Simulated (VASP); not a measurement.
# CrB3S2 (P4/mmm) in VASP: single point with PBE

Aim: the single point of CrB3S2 with PBE.

All numbers are computed with VASP 6.6.1; they aren't measurements. Logs are shortened: lines on timing, memory, paths and dates and some standing lists are left out, and cuts for length are marked.

## (1) The cell of the first run

Symmetry: P4/mmm, No. 123, tetragonal system. Conventional cell: a = 3.997 Å, b = 3.997 Å, c = 4.431 Å, α = 90.00°, β = 90.00°, γ = 90.00°. Within 3.0 Å of Cr (site symmetry 4/mmm) lie 2 S at 2.22 Å and 12 B at 2.83 to 2.98 Å. Within 2.6 Å of B (site symmetry mmm) lie 4 S at 2.00 Å. B (site symmetry 4/mmm) has 2 S at 2.22 Å and 4 Cr at 2.83 Å and 8 B at 2.98 Å within 3.0 Å. Within 2.6 Å of S (site symmetry 4/mmm) lie 6 B at 2.00 to 2.22 Å. Within 2.6 Å of S (site symmetry 4/mmm) lie 4 B at 2.00 Å and 2 Cr at 2.22 Å.

The cell was generated, and may not be a known phase.

## (2) Single point, PBE, collinear spin, ferromagnetic start

The input, INCAR:

```
SYSTEM = CrB3S2
PREC = Accurate
ENCUT = 500
EDIFF = 1E-6
ISMEAR = 0
SIGMA = 0.1
LREAL = .FALSE.
LASPH = .TRUE.
NELM = 200
ALGO = Normal
ISIF = 2
LWAVE = .FALSE.
LCHARG = .TRUE.
ISPIN = 2
MAGMOM = 3 0 0 0 0 0
LORBIT = 11
LMAXMIX = 4
GGA = PE
LELF = .TRUE.
LVHAR = .TRUE.
NBANDS = 30
GGA_COMPAT = .FALSE.
```

The input, KPOINTS:

```
regular mesh
0
G
  4 4 4
  0 0 0
```

The input, POSCAR:

```
CrB3S2
1.0
    3.9965874653      0.0000000000      0.0000000000
    0.0000000000      3.9965874653      0.0000000000
    0.0000000000      0.0000000000      4.4306302451
Cr B S
1 3 2
Direct
    0.5000000000      0.5000000000      0.0000000000
    0.0000000000      0.5000000000      0.5000000000
    0.5000000000      0.0000000000      0.5000000000
    0.0000000000      0.0000000000      0.0000000000
    0.0000000000      0.0000000000      0.5000000000
    0.5000000000      0.5000000000      0.5000000000
```

Potentials or basis: VASP PAW PBE potentials, release 64 (Cr_pv, B, S).

Run with:

```
$ cat potpaw_PBE.64/Cr_pv/POTCAR potpaw_PBE.64/B/POTCAR potpaw_PBE.64/S/POTCAR > POTCAR
$ mpirun -np 1 vasp_std > vasp.out
```

OUTCAR:

```text
SYSTEM = CrB3S2
   PREC = Accurate
   ENCUT = 500
   EDIFF = 1E-6
   ISMEAR = 0
   LREAL = .FALSE.
   LASPH = .TRUE.
   NELM = 200
   ISIF = 2
   ISPIN = 2
   LORBIT = 11
   GGA = PE

 ion  position               nearest neighbor table
   1  0.500  0.500  0.000-   6 2.22   6 2.22
   2  0.000  0.500  0.500-   5 2.00   6 2.00   5 2.00   6 2.00
   3  0.500  0.000  0.500-   5 2.00   6 2.00   6 2.00   5 2.00
   4  0.000  0.000  0.000-   5 2.22   5 2.22
   5  0.000  0.000  0.500-   2 2.00   3 2.00   2 2.00   3 2.00   4 2.22   4 2.22
   6  0.500  0.500  0.500-   2 2.00   3 2.00   3 2.00   2 2.00   1 2.22   1 2.22

  LATTYP: Found a simple tetragonal cell.
 ALAT       =     3.9965874653
 C/A-ratio  =     1.1086033481

  Lattice vectors:

 A1 = (   3.9965874653,   0.0000000000,   0.0000000000)
 A2 = (   0.0000000000,   3.9965874653,   0.0000000000)
 A3 = (   0.0000000000,   0.0000000000,   4.4306302451)

Analysis of symmetry for initial positions (statically):
=====================================================================
 Subroutine PRICEL returns:
 Original cell was already a primitive cell.

 Routine SETGRP: Setting up the symmetry group for a
 simple tetragonal supercell.

 Subroutine GETGRP returns: Found 16 space group operations
 (whereof 16 operations were pure point group operations)
 out of a pool of 16 trial point group operations.

The static configuration has the point symmetry D_4h.

Analysis of symmetry for dynamics (positions and initial velocities):
=====================================================================
 Subroutine PRICEL returns:
 Original cell was already a primitive cell.

 Routine SETGRP: Setting up the symmetry group for a
 simple tetragonal supercell.

 Subroutine GETGRP returns: Found 16 space group operations
 (whereof 16 operations were pure point group operations)
 out of a pool of 16 trial point group operations.

The dynamic configuration has the point symmetry D_4h.

Analysis of structural, dynamic, and magnetic symmetry:
=====================================================================
 Subroutine PRICEL returns:
 Original cell was already a primitive cell.

 Routine SETGRP: Setting up the symmetry group for a
 simple tetragonal supercell.

 Subroutine GETGRP returns: Found 16 space group operations
 (whereof 16 operations were pure point group operations)
 out of a pool of 16 trial point group operations.

The overall configuration has the point symmetry D_4h.

 Subroutine INISYM returns: Found 16 space group operations
 (whereof 16 operations are pure point group operations),
 and found     1 'primitive' translations

----------------------------------------------------------------------------------------

                                     Primitive cell

  volume of cell :      70.7692

  direct lattice vectors                    reciprocal lattice vectors
     3.996587465  0.000000000  0.000000000     0.250213466  0.000000000  0.000000000
     0.000000000  3.996587465  0.000000000     0.000000000  0.250213466  0.000000000
     0.000000000  0.000000000  4.430630245     0.000000000  0.000000000  0.225701524

  length of vectors
     3.996587465  3.996587465  4.430630245     0.250213466  0.250213466  0.225701524

  position of ions in fractional coordinates (direct lattice)
     0.500000000  0.500000000  0.000000000
     0.000000000  0.500000000  0.500000000
     0.500000000  0.000000000  0.500000000
     0.000000000  0.000000000  0.000000000
     0.000000000  0.000000000  0.500000000
     0.500000000  0.500000000  0.500000000

  ion indices of the primitive-cell ions
   primitive index   ion index
                 1           1
                 2           2
                 3           3
                 4           4
                 5           5
                 6           6

----------------------------------------------------------------------------------------

 KPOINTS: regular mesh
[... 26 lines left out ...]
  0.250000  0.000000  0.000000      4.000000
  0.500000  0.000000  0.000000      2.000000
  0.250000  0.250000  0.000000      4.000000
  0.500000  0.250000  0.000000      4.000000
  0.500000  0.500000  0.000000      1.000000
[... 10 lines left out ...]
  0.500000  0.250000  0.500000      4.000000
  0.500000  0.500000  0.500000      1.000000
   k-points           NKPTS =     18   k-points in BZ     NKDIM =     18   number of bands    NBANDS=     30
   number of dos      NEDOS =    301   number of ions     NIONS =      6
   total plane-waves  NPLWV =  28800
   dimension x,y,z NGX =    30 NGY =   30 NGZ =   32
   dimension x,y,z NGXF=    60 NGYF=   60 NGZF=   64
   ions per type =               1   3   2
   NGX,Y,Z   is equivalent  to a cutoff of  12.48, 12.48, 12.01 a.u.
   NGXF,Y,Z  is equivalent  to a cutoff of  24.96, 24.96, 24.01 a.u.
 SYSTEM =  CrB3S2
   PREC   = accura    normal or accurate (medium, high low for compatibility)
   ISTART =      0    job   : 0-new  1-cont  2-samecut
   ICHARG =      2    charge: 1-file 2-atom 10-const
   ISPIN  =      2    spin polarized calculation?
   LNONCOLLINEAR =      F non collinear calculations
   LSORBIT =      F    spin-orbit coupling
   LASPH  =      T    aspherical Exc in radial PAW
   ENCUT  =  500.0 eV  36.75 Ry    6.06 a.u.   7.29  7.29  8.08*2*pi/ulx,y,z
   NELM   =    200;   NELMIN=  2; NELMDL= -5     # of ELM steps
   EDIFF  = 0.1E-05   stopping-criterion for ELM
   LREAL  =      F    real-space projection
   EDIFFG = 0.1E-04   stopping-criterion for IOM
   NSW    =      0    number of steps for IOM
   IBRION =     -1    ionic relax: 0-MD 1-quasi-New 2-CG
   NFREE  =      0    steps in history (QN), initial steepest desc. (CG)
   ISIF   =      2    stress and relaxation
   ISYM   =      2    0-nonsym 1-usesym 2-fastsym
   POTIM  = 0.5000    time-step for ionic-motion
   TEBEG  =    0.0;   TEEND  =   0.0 temperature during run
   PSTRESS=    0.0 pullay stress
   NELECT =      33.0000    total number of electrons
   NUPDOWN=      -1.0000    fix difference up-down
   EMIN   =  10.00;   EMAX   =-10.00  energy-range for DOS
   EFERMI =   0.00;   METHOD = LEGACY
   ISMEAR =     0;   SIGMA  =   0.10  broadening in eV -4-tet -1-fermi 0-gaus
   EFERMI_NEDOS =   21; number of points for ismear=-14 and -15
   IALGO  =     38    algorithm
   IMIX   =      4    mixing-type and parameters
     AMIX     =   0.40;   BMIX     =  1.00
     AMIX_MAG =   1.60;   BMIX_MAG =  1.00
  volume/ion in A,a.u.               =      11.79        79.60
  Fermi-wavevector in a.u.,A,eV,Ry     =   1.269496  2.399000 21.927432  1.611621
  Thomas-Fermi vector in A             =   2.402534
   LORBIT       =     11    0 simple, 1 ext, 2 COOP (PROOUT), +10 PAW based schemes
   GGA     = PE    functional components
   LHFCALC =     F    Hartree Fock is set to
   AEXX    =    0.0000 exact exchange contribution
   IVDW    =     0    specifies the selected vdW correction
   LEPSILON=     F    determine dielectric tensor
   LRPA    =     F    only Hartree local field effects (RPA)
 spin polarized calculation
 Gauss-broadening in eV      SIGMA  =   0.10
  energy-cutoff  :      500.00
  volume of cell :       70.77
 maximum number of plane-waves:      1816
 NGX is ok and might be reduce to    30

 number of electron      33.0000001 magnetization       2.7194679

 Free energy of the ion-electron system (eV)
  ---------------------------------------------------
  ext. energy  EPLUGINS =         0.00000000
  ---------------------------------------------------
  free energy    TOTEN  =       -30.10198127 eV

  energy without entropy =      -30.08726358  energy(sigma->0) =      -30.09462243

 E-fermi :   7.9238     XC(G=0): -11.3166

 val. band max:        7.9008426326   @ k =   0.5000   0.2500   0.2500
 cond. band min:       7.9300997163   @ k =   0.5000   0.0000   0.5000
 fundamental gap:      0.0292570837
 Fermi energy:         7.9238317163

 spin component 1

 k-point     1 :       0.0000    0.0000    0.0000
  band No.  band energies     occupation
      1     -36.2886      1.00000
      2     -36.1256      1.00000
      3     -36.1256      1.00000
      4     -10.8217      1.00000
      5      -5.9412      1.00000
      6      -2.1282      1.00000
[... 547 lines left out ...]
     27      14.0953      0.00000
     28      14.3927      0.00000
 Fermi energy:         7.9238317163

 spin component 2

 k-point     1 :       0.0000    0.0000    0.0000
  band No.  band energies     occupation
      1     -33.4301      1.00000
      2     -32.9613      1.00000
      3     -32.9613      1.00000
      4     -10.8625      1.00000
      5      -5.9273      1.00000
      6      -2.1707      1.00000
[... 547 lines left out ...]
     27      14.0872      0.00000
     28      14.0872      0.00000
 [bands above 28 left out]

------------------------ aborting loop because EDIFF is reached ----------------------------------------

  FORCE on cell =-STRESS in cart. coord.  units (eV):
  Direction    XX          YY          ZZ          XY          YZ          ZX
  --------------------------------------------------------------------------------------
  -------------------------------------------------------------------------------------
  Total        0.2400098      0.2400098      0.3356004      0.0000000      0.0000000      0.0000000
  in kB        5.4336959      5.4336959      7.5978176      0.0000000      0.0000000      0.0000000
  external PRESSURE =       6.1550698 kB  Pullay stress =       0.0000000 kB

 VOLUME and BASIS-vectors are now :
 -----------------------------------------------------------------------------
  energy-cutoff  :      500.00
  volume of cell :       70.77
      direct lattice vectors                 reciprocal lattice vectors
     3.996587465  0.000000000  0.000000000     0.250213466  0.000000000  0.000000000
     0.000000000  3.996587465  0.000000000     0.000000000  0.250213466  0.000000000
     0.000000000  0.000000000  4.430630245     0.000000000  0.000000000  0.225701524

 POSITION                                       TOTAL-FORCE (eV/Angst)
 -----------------------------------------------------------------------------------
      1.99829      1.99829      0.00000         0.000000      0.000000      0.000000
      0.00000      1.99829      2.21532         0.000000      0.000000      0.000000
      1.99829      0.00000      2.21532         0.000000      0.000000      0.000000
      0.00000      0.00000      0.00000         0.000000      0.000000      0.000000
      0.00000      0.00000      2.21532         0.000000      0.000000      0.000000
      1.99829      1.99829      2.21532         0.000000      0.000000      0.000000
 -----------------------------------------------------------------------------------
    total drift:                                0.000000      0.000000     -0.000000

  FREE ENERGIE OF THE ION-ELECTRON SYSTEM (eV)
  ---------------------------------------------------
  free  energy   TOTEN  =       -30.1019812721 eV

  energy  without entropy=      -30.0872635833  energy(sigma->0) =      -30.09462243

 total charge

# of ion       s       p       d       tot
------------------------------------------
    1        0.239   6.191   4.238  10.668
    2        0.714   1.012   0.000   1.726
    3        0.714   1.012   0.000   1.726
    4        0.743   0.733   0.000   1.475
    5        1.326   2.308   0.000   3.634
    6        1.316   2.411   0.000   3.727
--------------------------------------------------
tot          5.052  13.666   4.238  22.956

 magnetization (x)

# of ion       s       p       d       tot
------------------------------------------
    1        0.035   0.019   2.996   3.051
    2       -0.008  -0.093   0.000  -0.101
    3       -0.008  -0.093   0.000  -0.101
    4       -0.022  -0.065   0.000  -0.087
    5       -0.001   0.004   0.000   0.003
    6       -0.009  -0.024   0.000  -0.033
--------------------------------------------------
tot         -0.012  -0.251   2.996   2.732
```

It took 3.3 min on 1 thread of Intel Xeon 8481C, shared host; peak memory 0.22 GiB.

What came out:

- Free energy: -30.1020 eV
- Pressure: 0.6 GPa
- Net moment: 2.72 μB per cell
- Site moments: Cr +3.05; B -0.10, -0.09 (each value once); S +0.00, -0.03 μB
- Valence electrons inside the program's atomic spheres: Cr 10.67; B 1.73, 1.48 (each value once); S 3.63, 3.73

Caveat: the k points lie up to 0.39 Å⁻¹ apart; a cell with one magnetic atom can't hold antiferromagnetic order, which such compounds often take. With open d or f shells a metallic result of PBE can be an artefact of self-interaction; +U or a hybrid may open a gap.
